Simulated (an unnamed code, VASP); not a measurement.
**Two plane-wave programs on Sn3P4**

```xyz
7
Lattice="5.1249 0.0000 0.0000 0.0000 5.1249 0.0000 0.0000 0.0000 5.1249" Properties=species:S:1:pos:R:3 pbc="T T T"
Sn    2.5625    0.0000    0.0000
Sn    0.0000    2.5625    0.0000
Sn    0.0000    0.0000    2.5625
P     0.0000    2.5625    2.5625
P     2.5625    0.0000    2.5625
P     2.5625    2.5625    0.0000
P     0.0000    0.0000    0.0000
```

Change from the starting cell: ordered vacancies on the cation sites of rock salt (Pm-3m, No. 221).

Alike in both runs: task single point; functional PBE; k mesh 4 × 4 × 4; occupations gaussian, width 0.1 eV; no spin polarisation.

|  | VASP | unnamed code |
| --- | --- | --- |
| version | VASP 6.6.1 | unnamed code |
| potentials or method | VASP PAW PBE potentials, release 64 (Sn_d, P) | scalar-relativistic, plane waves, PAW |
| plane-wave cutoff (eV) | 520 | 420 |
| valence electrons in the cell | 62 | 62 |

|  | VASP | unnamed code | unnamed code less VASP |
| --- | --- | --- | --- |
| gap on the k mesh at the Fermi level (eV) | none | none | - |
| pressure (GPa) | 19.7 | 19.8 | +0.12 |

A gap of «none» marks a metal or a gap that the smearing closes.

Time and hardware:

- unnamed code: 3.1 s of wall time on 1 thread of an Arm Neoverse V2, started by `dft run input.yaml --threads 1 --pin off --max-ram 2048MiB --backend cpu --events-out ev --progress --plain --runs-dir out`.

Each time is that of a single run on a shared host, so it is rough. A time includes anything else that the run computed. The unnamed code was a development build.
